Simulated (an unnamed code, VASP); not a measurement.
# Two plane-wave programs on Tl2Sn2H5

```
CELL_PARAMETERS angstrom
5.42153 0.00000 0.00000
-2.71077 4.69518 0.00000
0.00000 0.00000 5.94330
ATOMIC_POSITIONS crystal
Tl 0.33333 0.66667 0.50000
Tl 0.66667 0.33333 0.50000
Sn 0.00000 0.00000 0.00000
Sn 0.00000 0.00000 0.50000
H 0.50000 0.00000 0.00000
H 0.00000 0.50000 0.00000
H 0.50000 0.50000 0.00000
H 0.33333 0.66667 0.00000
H 0.66667 0.33333 0.00000
```

Alike in both runs: functional PBE; k mesh 6 × 6 × 4; occupations gaussian, width 0.1 eV; no spin polarisation.

The unnamed code relaxed the structure, and its values are those at the end. VASP's run is a single point on that final structure, the one shown.

```csv
,VASP,unnamed code
version,VASP 6.6.1,unnamed code
potentials or method,"VASP PAW PBE potentials, release 64 (Tl_d, Sn_d, H)","scalar-relativistic, plane waves, PAW"
plane-wave cutoff (eV),520,420
valence electrons in the cell,59,59
```

```tsv
	VASP	unnamed code	unnamed code less VASP
gap on the k mesh at the Fermi level (eV)	none	none	-
pressure (GPa)	0.2	0.3	+0.09
```

A gap of «none» marks a metal or a gap that the smearing closes.

Spin-orbit coupling is off throughout.

Cost of the runs:

- unnamed code: 17 s of wall time on 1 thread of an Arm Neoverse V2, started by `dft run input.yaml --threads 1 --pin off --max-ram 2560MiB --backend cpu --events-out ev --progress --plain --runs-dir out`.

Each time is that of a single run on a shared host, so it is rough. The unnamed code's time covers its whole relaxation, of 3 steps. The unnamed code was a development build. These times show the scale of the cost.
